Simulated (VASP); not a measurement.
# V2O5 (cubic X2O5 type) (Pn-3m) in VASP: further runs

Runs on V2O5 (cubic X2O5 type). Level: PBE. Tasks: single point.

Program: VASP 6.6.1. These are calculated values, not measurements. Logs are shortened: lines on timing, memory, paths and dates and some standing lists are left out, and cuts for length are marked.

### Step 1. The cell of the first run

The structure is cubic, space group Pn-3m (No. 224). The conventional cell has a = 4.931 Å, b = 4.931 Å, c = 4.931 Å, α = 90.00°, β = 90.00°, γ = 90.00°. Within 2.8 Å of V (site symmetry -3m) lie 12 O at 2.14 to 2.47 Å. Within 2.8 Å of O (site symmetry -3m) lie 6 O at 2.14 Å and 6 V at 2.47 Å. O (site symmetry -42m) has 4 V at 2.14 Å and 8 O at 2.14 to 2.47 Å within 2.8 Å.

### Step 2. Single point, PBE

INCAR

```
SYSTEM = V2O5
PREC = Accurate
ENCUT = 520
EDIFF = 1E-6
ISMEAR = -1
SIGMA = 0.06122561905347299
LREAL = .False.
LASPH = .True.
NELM = 100
ALGO = Normal
ISIF = 2
LWAVE = .False.
LCHARG = .False.
GGA = PE
NBANDS = 69
```

KPOINTS

```
regular mesh
0
Gamma
  8 8 8
  0 0 0
```

POSCAR

```
V2O5
1.0
    4.9314117617      0.0000000000      0.0000000000
    0.0000000000      4.9314117617      0.0000000000
    0.0000000000      0.0000000000      4.9314117617
V O
4 10
Direct
    0.0000000000      0.0000000000      0.0000000000
    0.5000000000      0.5000000000      0.0000000000
    0.5000000000      0.0000000000      0.5000000000
    0.0000000000      0.5000000000      0.5000000000
    0.5000000000      0.0000000000      0.0000000000
    0.0000000000      0.5000000000      0.0000000000
    0.0000000000      0.0000000000      0.5000000000
    0.5000000000      0.5000000000      0.5000000000
    0.7500000000      0.7500000000      0.2500000000
    0.7500000000      0.2500000000      0.7500000000
    0.2500000000      0.7500000000      0.7500000000
    0.7500000000      0.2500000000      0.2500000000
    0.2500000000      0.7500000000      0.2500000000
    0.2500000000      0.2500000000      0.7500000000
```

Potentials or basis: VASP PAW PBE potentials, release 64 (V_sv, O).

Command:

```
> cat potpaw_PBE.64/V_sv/POTCAR potpaw_PBE.64/O/POTCAR > POTCAR
> mpirun -np 1 vasp_std > vasp.out
```

OUTCAR:

```text
SYSTEM = V2O5
   PREC = Accurate
   ENCUT = 520
   EDIFF = 1E-6
   ISMEAR = -1
   LREAL = .False.
   LASPH = .True.
   NELM = 100
   ISIF = 2
   GGA = PE

 ion  position               nearest neighbor table
   1  0.000  0.000  0.000-   9 2.14  10 2.14  11 2.14  12 2.14  13 2.14  14 2.14
   2  0.500  0.500  0.000-   9 2.14  10 2.14  11 2.14  12 2.14  13 2.14  14 2.14
   3  0.500  0.000  0.500-   9 2.14  10 2.14  11 2.14  12 2.14  13 2.14  14 2.14
   4  0.000  0.500  0.500-   9 2.14  10 2.14  11 2.14  12 2.14  13 2.14  14 2.14
   5  0.500  0.000  0.000-
   6  0.000  0.500  0.000-
   7  0.000  0.000  0.500-
   8  0.500  0.500  0.500-
   9  0.750  0.750  0.250-   1 2.14   2 2.14   3 2.14   4 2.14
  10  0.750  0.250  0.750-   1 2.14   2 2.14   3 2.14   4 2.14
  11  0.250  0.750  0.750-   1 2.14   2 2.14   3 2.14   4 2.14
  12  0.750  0.250  0.250-   1 2.14   2 2.14   3 2.14   4 2.14
  13  0.250  0.750  0.250-   1 2.14   2 2.14   3 2.14   4 2.14
  14  0.250  0.250  0.750-   1 2.14   2 2.14   3 2.14   4 2.14

  LATTYP: Found a simple cubic cell.
 ALAT       =     4.9314117617

  Lattice vectors:

 A1 = (   4.9314117617,   0.0000000000,   0.0000000000)
 A2 = (   0.0000000000,   4.9314117617,   0.0000000000)
 A3 = (   0.0000000000,   0.0000000000,   4.9314117617)

Analysis of symmetry for initial positions (statically):
=====================================================================
 Subroutine PRICEL returns:
 Original cell was already a primitive cell.

 Routine SETGRP: Setting up the symmetry group for a
 simple cubic supercell.

 Subroutine GETGRP returns: Found 48 space group operations
 (whereof 12 operations were pure point group operations)
 out of a pool of 48 trial point group operations.

The static configuration has the point symmetry D_3d.
 The point group associated with its full space group is O_h .

Analysis of symmetry for dynamics (positions and initial velocities):
=====================================================================
 Subroutine PRICEL returns:
 Original cell was already a primitive cell.

 Routine SETGRP: Setting up the symmetry group for a
 simple cubic supercell.

 Subroutine GETGRP returns: Found 48 space group operations
 (whereof 12 operations were pure point group operations)
 out of a pool of 48 trial point group operations.

The dynamic configuration has the point symmetry D_3d.
 The point group associated with its full space group is O_h .

 Subroutine INISYM returns: Found 48 space group operations
 (whereof 12 operations are pure point group operations),
 and found     1 'primitive' translations

----------------------------------------------------------------------------------------

                                     Primitive cell

  volume of cell :     119.9261

  direct lattice vectors                    reciprocal lattice vectors
     4.931411762  0.000000000  0.000000000     0.202781688  0.000000000  0.000000000
     0.000000000  4.931411762  0.000000000     0.000000000  0.202781688  0.000000000
     0.000000000  0.000000000  4.931411762     0.000000000  0.000000000  0.202781688

  length of vectors
     4.931411762  4.931411762  4.931411762     0.202781688  0.202781688  0.202781688

  position of ions in fractional coordinates (direct lattice)
     0.000000000  0.000000000  0.000000000
     0.500000000  0.500000000  0.000000000
     0.500000000  0.000000000  0.500000000
     0.000000000  0.500000000  0.500000000
     0.500000000  0.000000000  0.000000000
     0.000000000  0.500000000  0.000000000
     0.000000000  0.000000000  0.500000000
     0.500000000  0.500000000  0.500000000
     0.750000000  0.750000000  0.250000000
     0.750000000  0.250000000  0.750000000
     0.250000000  0.750000000  0.750000000
     0.750000000  0.250000000  0.250000000
     0.250000000  0.750000000  0.250000000
     0.250000000  0.250000000  0.750000000

  ion indices of the primitive-cell ions
   primitive index   ion index
                 1           1
                 2           2
                 3           3
                 4           4
                 5           5
                 6           6
                 7           7
                 8           8
                 9           9
                10          10
                11          11
                12          12
                13          13
                14          14

----------------------------------------------------------------------------------------

 KPOINTS: regular mesh

Automatic generation of k-mesh.
 Grid dimensions read from file:
 generate k-points for:    8    8    8

 Generating k-lattice:

  Cartesian coordinates                     Fractional coordinates (reciprocal lattice)
     0.025347711  0.000000000  0.000000000     0.125000000  0.000000000  0.000000000
     0.000000000  0.025347711  0.000000000     0.000000000  0.125000000  0.000000000
     0.000000000  0.000000000  0.025347711     0.000000000  0.000000000  0.125000000

  Length of vectors
     0.025347711  0.025347711  0.025347711

  Shift w.r.t. Gamma in fractional coordinates (k-lattice)
     0.000000000  0.000000000  0.000000000

 Subroutine IBZKPT returns following result:
 ===========================================

 Found     35 irreducible k-points:

 Following reciprocal coordinates:
            Coordinates               Weight
  0.000000  0.000000  0.000000      1.000000
  0.125000  0.000000  0.000000      6.000000
  0.250000  0.000000  0.000000      6.000000
  0.375000  0.000000  0.000000      6.000000
  0.500000  0.000000  0.000000      3.000000
  0.125000  0.125000  0.000000     12.000000
[... 16 lines left out ...]
  0.375000  0.375000  0.125000     24.000000
  0.500000  0.375000  0.125000     24.000000
 [... further k-points ...]
   k-points           NKPTS =     35   k-points in BZ     NKDIM =     35   number of bands    NBANDS=     69
   number of dos      NEDOS =    301   number of ions     NIONS =     14
   total plane-waves  NPLWV =  64000
   dimension x,y,z NGX =    40 NGY =   40 NGZ =   40
   dimension x,y,z NGXF=    80 NGYF=   80 NGZF=   80
   ions per type =               4  10
   NGX,Y,Z   is equivalent  to a cutoff of  13.48, 13.48, 13.48 a.u.
   NGXF,Y,Z  is equivalent  to a cutoff of  26.97, 26.97, 26.97 a.u.
 SYSTEM =  V2O5
   PREC   = accura    normal or accurate (medium, high low for compatibility)
   ISTART =      0    job   : 0-new  1-cont  2-samecut
   ICHARG =      2    charge: 1-file 2-atom 10-const
   ISPIN  =      1    spin polarized calculation?
   LNONCOLLINEAR =      F non collinear calculations
   LSORBIT =      F    spin-orbit coupling
   LASPH  =      T    aspherical Exc in radial PAW
   ENCUT  =  520.0 eV  38.22 Ry    6.18 a.u.   9.17  9.17  9.17*2*pi/ulx,y,z
   NELM   =    100;   NELMIN=  2; NELMDL= -5     # of ELM steps
   EDIFF  = 0.1E-05   stopping-criterion for ELM
   LREAL  =      F    real-space projection
   EDIFFG = 0.1E-04   stopping-criterion for IOM
   NSW    =      0    number of steps for IOM
   IBRION =     -1    ionic relax: 0-MD 1-quasi-New 2-CG
   NFREE  =      0    steps in history (QN), initial steepest desc. (CG)
   ISIF   =      2    stress and relaxation
   ISYM   =      2    0-nonsym 1-usesym 2-fastsym
   POTIM  = 0.5000    time-step for ionic-motion
   TEBEG  =    0.0;   TEEND  =   0.0 temperature during run
   PSTRESS=    0.0 pullay stress
   NELECT =     112.0000    total number of electrons
   NUPDOWN=      -1.0000    fix difference up-down
   EMIN   =  10.00;   EMAX   =-10.00  energy-range for DOS
   EFERMI =   0.00;   METHOD = LEGACY
   ISMEAR =    -1;   SIGMA  =   0.06  broadening in eV -4-tet -1-fermi 0-gaus
   EFERMI_NEDOS =   21; number of points for ismear=-14 and -15
   IALGO  =     38    algorithm
   IMIX   =      4    mixing-type and parameters
     AMIX     =   0.40;   BMIX     =  1.00
     AMIX_MAG =   1.60;   BMIX_MAG =  1.00
  volume/ion in A,a.u.               =       8.57        57.81
  Fermi-wavevector in a.u.,A,eV,Ry     =   1.600207  3.023953 34.839939  2.560663
  Thomas-Fermi vector in A             =   2.697379
   LORBIT       =      0    0 simple, 1 ext, 2 COOP (PROOUT), +10 PAW based schemes
   GGA     = PE    functional components
   LHFCALC =     F    Hartree Fock is set to
   AEXX    =    0.0000 exact exchange contribution
   IVDW    =     0    specifies the selected vdW correction
   LEPSILON=     F    determine dielectric tensor
   LRPA    =     F    only Hartree local field effects (RPA)
 non-spin polarized calculation
  energy-cutoff  :      520.00
  volume of cell :      119.93
 maximum number of plane-waves:      3248
 NGX is ok and might be reduce to    40
   NGX = 19   NGY = 19   NGZ = 19

 number of electron     111.9999957 magnetization

 Free energy of the ion-electron system (eV)
  ---------------------------------------------------
  ext. energy  EPLUGINS =         0.00000000
  ---------------------------------------------------
  free energy    TOTEN  =       -92.32292856 eV

  energy without entropy =      -92.19869824  energy(sigma->0) =      -92.26081340

 E-fermi :   7.3247     XC(G=0): -12.7714

 val. band max:        7.3237643998   @ k =   0.3750   0.2500   0.1250
 cond. band min:       7.3271365166   @ k =   0.1250   0.1250   0.0000
 fundamental gap:      0.0033721168
 Fermi energy:         7.3247463898

 k-point     1 :       0.0000    0.0000    0.0000
  band No.  band energies     occupation
      1     -58.0928      2.00000
      2     -58.0841      2.00000
      3     -58.0841      2.00000
      4     -58.0841      2.00000
      5     -31.9194      2.00000
      6     -31.9194      2.00000
[... 60 lines left out ...]
     67       8.3439      0.00000
     68       8.3440      0.00000
[... 1631 lines left out ...]
     67       8.9564      0.00000
     68       8.9704      0.00000

 [... further k-points ...]

 [bands above 68 left out]

------------------------ aborting loop because EDIFF is reached ----------------------------------------

  FORCE on cell =-STRESS in cart. coord.  units (eV):
  Direction    XX          YY          ZZ          XY          YZ          ZX
  --------------------------------------------------------------------------------------
  -------------------------------------------------------------------------------------
  Total        0.3494820      0.3494820      0.3494820      0.0000000      0.0000000      0.0000000
  in kB        4.6689756      4.6689756      4.6689756      0.0000000      0.0000000      0.0000000
  external PRESSURE =       4.6689756 kB  Pullay stress =       0.0000000 kB

 VOLUME and BASIS-vectors are now :
 -----------------------------------------------------------------------------
  energy-cutoff  :      520.00
  volume of cell :      119.93
      direct lattice vectors                 reciprocal lattice vectors
     4.931411762  0.000000000  0.000000000     0.202781688  0.000000000  0.000000000
     0.000000000  4.931411762  0.000000000     0.000000000  0.202781688  0.000000000
     0.000000000  0.000000000  4.931411762     0.000000000  0.000000000  0.202781688

 POSITION                                       TOTAL-FORCE (eV/Angst)
 -----------------------------------------------------------------------------------
      0.00000      0.00000      0.00000        -0.000000     -0.000000      0.000000
      2.46571      2.46571      0.00000        -0.000000     -0.000000      0.000000
      2.46571      0.00000      2.46571        -0.000000     -0.000000      0.000000
      0.00000      2.46571      2.46571        -0.000000     -0.000000      0.000000
      2.46571      0.00000      0.00000        -0.000000     -0.000000      0.000000
      0.00000      2.46571      0.00000        -0.000000     -0.000000      0.000000
      0.00000      0.00000      2.46571        -0.000000     -0.000000      0.000000
      2.46571      2.46571      2.46571        -0.000000     -0.000000      0.000000
      3.69856      3.69856      1.23285         0.000000      0.000000      0.000000
      3.69856      1.23285      3.69856         0.000000     -0.000000     -0.000000
      1.23285      3.69856      3.69856         0.000000      0.000000      0.000000
      3.69856      1.23285      1.23285        -0.000000     -0.000000     -0.000000
      1.23285      3.69856      1.23285        -0.000000     -0.000000      0.000000
      1.23285      1.23285      3.69856        -0.000000      0.000000     -0.000000
 -----------------------------------------------------------------------------------
    total drift:                               -0.000000      0.000000     -0.000000

  FREE ENERGIE OF THE ION-ELECTRON SYSTEM (eV)
  ---------------------------------------------------
  free  energy   TOTEN  =       -92.3229285573 eV

  energy  without entropy=      -92.1986982433  energy(sigma->0) =      -92.26081340
```

It took 11 min on 1 thread of Oxide Virtual Turin-like, shared host; peak memory 0.32 GiB.

Results:

```
Free energy            : -92.3229 eV
Pressure               : 0.5 GPa
Band gap on the k mesh : zero (band 56 reaches 7.62 eV, above the bottom of band 57 at 7.04 eV)
```

Caveat: the run has no spin polarisation; semilocal functionals often make such compounds metallic where correlation or magnetic order opens a gap, which also shifts bond lengths.

(Part 1 of 2 ends here.)
